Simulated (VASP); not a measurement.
Input of a VASP 6.6.1 run:

Contents of INCAR:

```
SYSTEM = TaGe3W2
PREC = Accurate
ENCUT = 500
EDIFF = 1E-6
ISMEAR = 0
SIGMA = 0.1
LREAL = .False.
LASPH = .True.
NELM = 120
ALGO = Normal
ISIF = 2
LWAVE = .False.
LCHARG = .True.
GGA = PE
LELF = .True.
LVHAR = .True.
NBANDS = 50
GGA_COMPAT = .False.
```

KPOINTS

```
Automatic mesh
0
Gamma
  6 6 2
  0 0 0
```

Contents of POSCAR:

```
TaGe3W2
1.0
    3.5297380978      0.0000000000      0.0000000000
    0.0000000000      3.5297380978      0.0000000000
    0.0000000000      0.0000000000      8.1000324408
Ta Ge W
1 3 2
Direct
    0.0000000000      0.0000000000      0.5935755587
    0.5000000000      0.0000000000      0.0033937567
    0.0000000000      0.5000000000      0.0033937567
    0.5000000000      0.5000000000      0.4025575401
    0.5000000000      0.5000000000      0.7464351230
    0.0000000000      0.0000000000      0.2506433049
```

Potentials or basis: VASP PAW PBE potentials, release 64 (Ta_pv, Ge_d, W_sv).

Command:

```bash
$ cat potpaw_PBE.64/Ta_pv/POTCAR potpaw_PBE.64/Ge_d/POTCAR potpaw_PBE.64/W_sv/POTCAR > POTCAR
$ mpirun -np 1 vasp_std > vasp.out
```

**Question.** What does it give for the band gap on the k mesh?

**Answer.** Zero (an odd number of electrons rules out a gap without spin polarisation).

**Question.** Estimate the pressure.

**Answer.** 0.0 GPa.

Forces in eV/Å, atoms in the order of the input:
```
Ta   0.000  0.000  0.029
Ge   0.000  0.000  0.015
Ge   0.000  0.000  0.015
Ge   0.000  0.000 -0.011
W    0.000  0.000 -0.041
W    0.000  0.000 -0.006
```

Caveat: the k points lie up to 0.39 Å⁻¹ apart, too coarse for converged energies and pressures of a metal; spin-orbit coupling is left out, which moves the levels of the heavy elements; an odd number of electrons without spin polarisation forces a metal; a magnetic or distorted state may lie lower.

The PBE single point behind this (6 atoms in its input) took 1.8 min of wall time on one MPI rank of Intel Xeon 8481C. The host was shared with other jobs.
